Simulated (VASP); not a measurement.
A run of VASP 6.6.1:

File POSCAR:

```
IrPt
1.0
    2.7848500000      0.0000000000      0.0000000000
   -1.3924250000      2.4117510000      0.0000000000
    0.0000000000      0.0000000000     22.7495455000
Ir Pt
2 2
Direct
    0.0000000000      0.0000000000      0.3516553770
    0.6666666667      0.3333333333      0.5494482077
    0.3333333333      0.6666666667      0.4505517923
    0.0000000000      0.0000000000      0.6483446230
```

Contents of INCAR.step1:

```
PREC     = Accurate       # precision mode
ENCUT    = 440            # plane-wave cutoff, eV
ISMEAR   = -1             # smearing method
SIGMA    = 0.05           # smearing width, eV
LREAL    = False          # projectors in reciprocal space
LASPH    = True           # aspherical terms in the spheres
NELM     = 120            # most SCF steps
LDIPOL   = True         
IDIPOL   = 3            
DIPOL    = 0.5 0.5 0.500
NBANDS   = 27             # bands
GGA      = PE             # functional
ALGO     = Normal         # electronic algorithm
EDIFF    = 1E-5           # SCF threshold, eV
LWAVE    = True           # write WAVECAR
LCHARG   = False          # write CHGCAR
GGA_COMPAT= False        
NELMDL   = -8
```

Contents of INCAR.step2:

```
PREC     = Accurate       # precision mode
ENCUT    = 440            # plane-wave cutoff, eV
EDIFF    = 1E-6           # SCF threshold, eV
ISMEAR   = -1             # smearing method
SIGMA    = 0.05           # smearing width, eV
LREAL    = False          # projectors in reciprocal space
LASPH    = True           # aspherical terms in the spheres
NELM     = 120            # most SCF steps
ALGO     = Normal         # electronic algorithm
ISIF     = 2              # what is computed and relaxed
LWAVE    = False          # write WAVECAR
LCHARG   = False          # write CHGCAR
LDIPOL   = True         
IDIPOL   = 3            
DIPOL    = 0.5 0.5 0.500
METAGGA  = R2SCAN         # meta-GGA
LMIXTAU  = True         
NBANDS   = 27             # bands
ISTART   = 1            
GGA_COMPAT= False
```

File KPOINTS:

```
Automatic mesh
0
Gamma
  7 7 1
```

Potentials or basis: VASP PAW PBE potentials, release 64 (Ir, Pt).

Command:

```sh
$ cat potpaw_PBE.64/Ir/POTCAR potpaw_PBE.64/Pt/POTCAR > POTCAR
$ cp INCAR.step1 INCAR
$ mpirun -np 1 vasp_std > vasp.out
$ cp INCAR.step2 INCAR
$ mpirun -np 1 vasp_std > vasp.out
```

Hardware: 1 thread of Intel Xeon 8481C (shared host).

Question: Estimate the wall time of this run.

Answer: It took 4.1 min on 1 thread of Intel Xeon 8481C, with other jobs on the host, peak memory 0.27 GiB. Counts: k points 8.
